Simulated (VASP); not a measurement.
# SrLaNbZnO6 (F-43m) in VASP: single point with LDA

Aim: the single point of SrLaNbZnO6 with LDA.

Program: VASP 6.6.1. These are calculated values, not measurements. Logs are shortened: lines on timing, memory, paths and dates and some standing lists are left out, and cuts for length are marked.

## (1) The cell of the first run

Symmetry: F-43m, No. 216, cubic system. Conventional cell: a = 8.091 Å, b = 8.091 Å, c = 8.091 Å, α = 90.00°, β = 90.00°, γ = 90.00°. Sr (site symmetry -43m) has 12 O at 2.86 Å and 4 Zn at 3.50 Å and 4 Nb at 3.50 Å within 3.8 Å. Within 3.8 Å of La (site symmetry -43m) lie 12 O at 2.86 Å and 4 Nb at 3.50 Å and 4 Zn at 3.50 Å. Nb (site symmetry -43m) has 6 O at 1.99 Å within 2.6 Å. Within 2.7 Å of Zn (site symmetry -43m) lie 6 O at 2.05 Å. Within 2.6 Å of O (site symmetry 2mm) lie 1 Nb at 1.99 Å and 1 Zn at 2.05 Å.

## (2) Single point, LDA

File INCAR:

```
SYSTEM = SrLaNbZnO6
PREC = Accurate
ENCUT = 600
EDIFF = 1E-6
ISMEAR = 0
SIGMA = 0.01
LREAL = .FALSE.
LASPH = .TRUE.
NELM = 200
ALGO = Normal
ISIF = 2
LWAVE = .FALSE.
LCHARG = .TRUE.
GGA = CA
LELF = .TRUE.
LVHAR = .TRUE.
NBANDS = 52
GGA_COMPAT = .FALSE.
LMAXMIX = 6
```

File KPOINTS:

```
regular mesh
0
G
  4 4 4
  0 0 0
```

File POSCAR:

```
SrLaNbZnO6
1.0
    0.0000000000      4.0453740000      4.0453740000
    4.0453740000      0.0000000000      4.0453740000
    4.0453740000      4.0453740000      0.0000000000
Sr La Nb Zn O
1 1 1 1 6
Direct
    0.7500000000      0.7500000000      0.7500000000
    0.2500000000      0.2500000000      0.2500000000
    0.5000000000      0.5000000000      0.5000000000
    0.0000000000      0.0000000000      0.0000000000
    0.7460960000      0.2539040000      0.2539040000
    0.7460960000      0.2539040000      0.7460960000
    0.2539040000      0.2539040000      0.7460960000
    0.7460960000      0.7460960000      0.2539040000
    0.2539040000      0.7460960000      0.2539040000
    0.2539040000      0.7460960000      0.7460960000
```

Potentials or basis: VASP PAW LDA potentials, release 64 (Sr_sv, La, Nb_sv, Zn, O).

Run with:

```sh
$ cat potpaw_LDA.64/Sr_sv/POTCAR potpaw_LDA.64/La/POTCAR potpaw_LDA.64/Nb_sv/POTCAR potpaw_LDA.64/Zn/POTCAR potpaw_LDA.64/O/POTCAR > POTCAR
$ mpirun -np 1 vasp_std > vasp.out
```

OUTCAR:

```text
SYSTEM = SrLaNbZnO6
   PREC = Accurate
   ENCUT = 600
   EDIFF = 1E-6
   ISMEAR = 0
   LREAL = .FALSE.
   LASPH = .TRUE.
   NELM = 200
   ISIF = 2
   GGA = CA

 ion  position               nearest neighbor table
   1  0.750  0.750  0.750-   7 2.86   7 2.86   8 2.86   8 2.86   6 2.86   9 2.86   5 2.86  10 2.86
                             9 2.86   6 2.86   5 2.86  10 2.86   4 3.50   3 3.50   3 3.50   3 3.50
   2  0.250  0.250  0.250-   1 4.05   1 4.05   1 4.05   1 4.05   1 4.05   1 4.05
   3  0.500  0.500  0.500-   5 1.99   6 1.99   7 1.99   8 1.99   9 1.99  10 1.99   1 3.50   1 3.50
                             1 3.50   1 3.50
   4  0.000  0.000  0.000-   5 2.05   6 2.05   7 2.05   8 2.05   9 2.05  10 2.05   1 3.50   1 3.50
                             1 3.50   1 3.50
   5  0.746  0.254  0.254-   3 1.99   4 2.05   1 2.86   1 2.86
   6  0.746  0.254  0.746-   3 1.99   4 2.05   1 2.86   1 2.86
   7  0.254  0.254  0.746-   3 1.99   4 2.05   1 2.86   1 2.86
   8  0.746  0.746  0.254-   3 1.99   4 2.05   1 2.86   1 2.86
   9  0.254  0.746  0.254-   3 1.99   4 2.05   1 2.86   1 2.86
  10  0.254  0.746  0.746-   3 1.99   4 2.05   1 2.86   1 2.86

  LATTYP: Found a face centered cubic cell.
 ALAT       =     8.0907480000

  Lattice vectors:

 A1 = (   0.0000000000,   4.0453740000,   4.0453740000)
 A2 = (   4.0453740000,   0.0000000000,   4.0453740000)
 A3 = (   4.0453740000,   4.0453740000,   0.0000000000)

Analysis of symmetry for initial positions (statically):
=====================================================================
 Subroutine PRICEL returns:
 Original cell was already a primitive cell.

 Routine SETGRP: Setting up the symmetry group for a
 face centered cubic supercell.

 Subroutine GETGRP returns: Found 24 space group operations
 (whereof 24 operations were pure point group operations)
 out of a pool of 48 trial point group operations.

The static configuration has the point symmetry T_d .

Analysis of symmetry for dynamics (positions and initial velocities):
=====================================================================
 Subroutine PRICEL returns:
 Original cell was already a primitive cell.

 Routine SETGRP: Setting up the symmetry group for a
 face centered cubic supercell.

 Subroutine GETGRP returns: Found 24 space group operations
 (whereof 24 operations were pure point group operations)
 out of a pool of 48 trial point group operations.

[... 99 lines left out ...]
   EDIFF  = 0.1E-05   stopping-criterion for ELM
   LREAL  =      F    real-space projection
[... 7 lines left out ...]
   TEBEG  =    0.0;   TEEND  =   0.0 temperature during run
   PSTRESS=    0.0 pullay stress
   NELECT =      82.0000    total number of electrons
   NUPDOWN=      -1.0000    fix difference up-down
   EMIN   =  10.00;   EMAX   =-10.00  energy-range for DOS
   EFERMI =   0.00;   METHOD = LEGACY
   ISMEAR =     0;   SIGMA  =   0.01  broadening in eV -4-tet -1-fermi 0-gaus
   EFERMI_NEDOS =   21; number of points for ismear=-14 and -15
   IALGO  =     38    algorithm
   IMIX   =      4    mixing-type and parameters
     AMIX     =   0.40;   BMIX     =  1.00
     AMIX_MAG =   1.60;   BMIX_MAG =  1.00
  volume/ion in A,a.u.               =      13.24        89.35
  Fermi-wavevector in a.u.,A,eV,Ry     =   1.395439  2.636997 26.493934  1.947249
  Thomas-Fermi vector in A             =   2.518890
   LORBIT       =      0    0 simple, 1 ext, 2 COOP (PROOUT), +10 PAW based schemes
   GGA     = CA    functional components
   LHFCALC =     F    Hartree Fock is set to
   AEXX    =    0.0000 exact exchange contribution
   IVDW    =     0    specifies the selected vdW correction
   LEPSILON=     F    determine dielectric tensor
   LRPA    =     F    only Hartree local field effects (RPA)
 non-spin polarized calculation
 Gauss-broadening in eV      SIGMA  =   0.01
  energy-cutoff  :      600.00
  volume of cell :      132.41
 maximum number of plane-waves:      4477
 NGX is ok and might be reduce to    48

 number of electron      82.0000010 magnetization

 Free energy of the ion-electron system (eV)
  ---------------------------------------------------
  ext. energy  EPLUGINS =         0.00000000
  ---------------------------------------------------
  free energy    TOTEN  =       -82.48975833 eV

  energy without entropy =      -82.48975833  energy(sigma->0) =      -82.48975833

 E-fermi :   4.8186     XC(G=0): -11.5271

 val. band max:        4.7398850511   @ k =   0.5000   0.0000   0.0000
 cond. band min:       7.1621372694   @ k =   0.5000   0.5000   0.0000
 fundamental gap:      2.4222522183
 Fermi energy:         4.8185623636

 k-point     1 :       0.0000    0.0000    0.0000
  band No.  band energies     occupation
      1     -49.8739      2.00000
      2     -28.4490      2.00000
      3     -27.0143      2.00000
      4     -26.2597      2.00000
      5     -26.2597      2.00000
      6     -26.2597      2.00000
[... 429 lines left out ...]
     51       8.7034      0.00000
     52      10.0630      0.00000

------------------------ aborting loop because EDIFF is reached ----------------------------------------

  FORCE on cell =-STRESS in cart. coord.  units (eV):
  Direction    XX          YY          ZZ          XY          YZ          ZX
  --------------------------------------------------------------------------------------
  -------------------------------------------------------------------------------------
  Total      -10.6438762    -10.6438762    -10.6438762      0.0000000      0.0000000     -0.0000000
  in kB     -128.7965899   -128.7965899   -128.7965899      0.0000000      0.0000000     -0.0000000
  external PRESSURE =    -128.7965899 kB  Pullay stress =       0.0000000 kB

 VOLUME and BASIS-vectors are now :
 -----------------------------------------------------------------------------
  energy-cutoff  :      600.00
  volume of cell :      132.41
      direct lattice vectors                 reciprocal lattice vectors
     0.000000000  4.045374000  4.045374000    -0.123597966  0.123597966  0.123597966
     4.045374000  0.000000000  4.045374000     0.123597966 -0.123597966  0.123597966
     4.045374000  4.045374000  0.000000000     0.123597966  0.123597966 -0.123597966

 POSITION                                       TOTAL-FORCE (eV/Angst)
 -----------------------------------------------------------------------------------
      6.06806      6.06806      6.06806        -0.000000     -0.000000     -0.000000
      2.02269      2.02269      2.02269        -0.000000     -0.000000     -0.000000
      4.04537      4.04537      4.04537        -0.000000     -0.000000     -0.000000
      0.00000      0.00000      0.00000        -0.000000     -0.000000     -0.000000
      2.05427      4.04537      4.04537         0.554714     -0.000000     -0.000000
      4.04537      6.03647      4.04537        -0.000000     -0.554714     -0.000000
      4.04537      4.04537      2.05427        -0.000000     -0.000000      0.554714
      4.04537      4.04537      6.03647        -0.000000     -0.000000     -0.554714
      4.04537      2.05427      4.04537        -0.000000      0.554714     -0.000000
      6.03647      4.04537      4.04537        -0.554714     -0.000000     -0.000000
 -----------------------------------------------------------------------------------
    total drift:                                0.000000      0.000000      0.000000

  FREE ENERGIE OF THE ION-ELECTRON SYSTEM (eV)
  ---------------------------------------------------
  free  energy   TOTEN  =       -82.4897583254 eV

  energy  without entropy=      -82.4897583254  energy(sigma->0) =      -82.48975833
```

OSZICAR:

```text
N       E                     dE             d eps       ncg     rms          rms(c)
DAV:   1     0.109902061445E+04    0.10990E+04   -0.41530E+04   976   0.249E+03
DAV:   2     0.166868063111E+03   -0.93215E+03   -0.85675E+03   872   0.616E+02
DAV:   3    -0.676481386441E+02   -0.23452E+03   -0.20712E+03  1224   0.255E+02
DAV:   4    -0.937591133302E+02   -0.26111E+02   -0.25883E+02  1300   0.881E+01
DAV:   5    -0.950543661974E+02   -0.12953E+01   -0.12933E+01  1576   0.198E+01    0.263E+01
DAV:   6    -0.828517529659E+02    0.12203E+02   -0.89810E+01  1368   0.570E+01    0.172E+01
DAV:   7    -0.826183159288E+02    0.23344E+00   -0.97378E+00  1304   0.190E+01    0.979E+00
DAV:   8    -0.825088359412E+02    0.10948E+00   -0.12161E+00  1312   0.903E+00    0.168E+00
DAV:   9    -0.824880502023E+02    0.20786E-01   -0.21429E-01  1520   0.721E+00    0.791E-01
DAV:  10    -0.824897964205E+02   -0.17462E-02   -0.57393E-02  1120   0.107E+00    0.343E-01
DAV:  11    -0.824897919876E+02    0.44328E-05   -0.71376E-03  1512   0.634E-01    0.101E-01
DAV:  12    -0.824897520360E+02    0.39952E-04   -0.92519E-04  1336   0.248E-01    0.420E-02
DAV:  13    -0.824897569952E+02   -0.49592E-05   -0.14599E-04  1360   0.177E-01    0.146E-02
DAV:  14    -0.824897582068E+02   -0.12117E-05   -0.31724E-05  1480   0.556E-02    0.437E-03
DAV:  15    -0.824897583254E+02   -0.11857E-06   -0.42898E-06   888   0.137E-02
   1 F= -.82489758E+02 E0= -.82489758E+02  d E =-.922510E-30
```

Run time: 4.1 min. Hardware: 1 thread of Intel Xeon 8481C, shared host; peak memory 0.32 GiB.

What came out:

```yaml
Free_energy: -82.4898 eV
Pressure: -12.9 GPa
Largest_force: 0.555 eV/Å
Band_gap_on_the_k_mesh: 2.42 eV (least direct gap 2.55 eV)
```

Forces on the atoms (eV/Å):
```
Sr   0.000  0.000  0.000
La   0.000  0.000  0.000
Nb   0.000  0.000  0.000
Zn   0.000  0.000  0.000
O    0.555  0.000  0.000
O    0.000 -0.555  0.000
O    0.000  0.000  0.555
O    0.000  0.000 -0.555
O    0.000  0.555  0.000
O   -0.555  0.000  0.000
```

Levels at points of the mesh, in eV from the valence-band top:
```csv
k point,band 39,band 40,band 41,band 42,band 43,band 44
"(0.00, 0.00, 0.00)",-0.51,-0.51,-0.51,2.62,2.62,2.62
"(0.50, 0.00, 0.00)",-0.91,0.00,0.00,2.55,2.58,2.58
"(0.50, 0.50, 0.00)",-1.22,-1.22,-0.58,2.42,2.63,2.65
```

Caveat: the cell stands under tension; spin-orbit coupling is left out, which moves the levels of the heavy elements. A k mesh can miss the band edges.
